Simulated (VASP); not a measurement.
MoSe3, 4 atoms in the cell. Symmetry: Pm-3m, No. 221, cubic system. Conventional cell: a = 4.945 Å, b = 4.945 Å, c = 4.945 Å, α = 90.00°, β = 90.00°, γ = 90.00°. Mo (site symmetry m-3m) has 6 Se at 2.47 Å within 3.3 Å. Se (site symmetry 4/mmm) has 2 Mo at 2.47 Å within 3.3 Å. 

```yaml
Program: VASP 6.6.1
Task: single point
Functional: PBE
Potentials_or_basis: VASP PAW PBE potentials, release 64 (Mo_sv, Se)
Cutoff: 520 eV
k_mesh: 10 × 10 × 10
Occupations: gaussian, width 0.1 eV
Spin: no spin polarisation
Dipole_correction: no
k_mesh_for_the_DOS: 15 × 15 × 15
Occupations_for_the_DOS: tetrahedron
Further_INCAR_settings: ALGO = Normal; EDIFF = 1e-06; NBANDS = 24
```

Potentials or basis: VASP PAW PBE potentials, release 64 (Mo_sv, Se).

The run is started by

```bash
$ cat potpaw_PBE.64/Mo_sv/POTCAR potpaw_PBE.64/Se/POTCAR > POTCAR
$ cp INCAR.step1 INCAR
$ cp KPOINTS.step1 KPOINTS
$ mpirun -np 1 vasp_std > vasp.out
$ cp INCAR.step2 INCAR
$ cp KPOINTS.step2 KPOINTS
$ mpirun -np 1 vasp_std > vasp.out
```

Hardware: 1 thread of Intel(R) Xeon(R) 6975P-C (Granite Rapids) (shared host).

How long does it take, and how much memory?

Run time: 2.1 min on 1 thread of Intel(R) Xeon(R) 6975P-C (Granite Rapids), on a shared host, peak memory 0.46 GiB. Counts: k points 120.
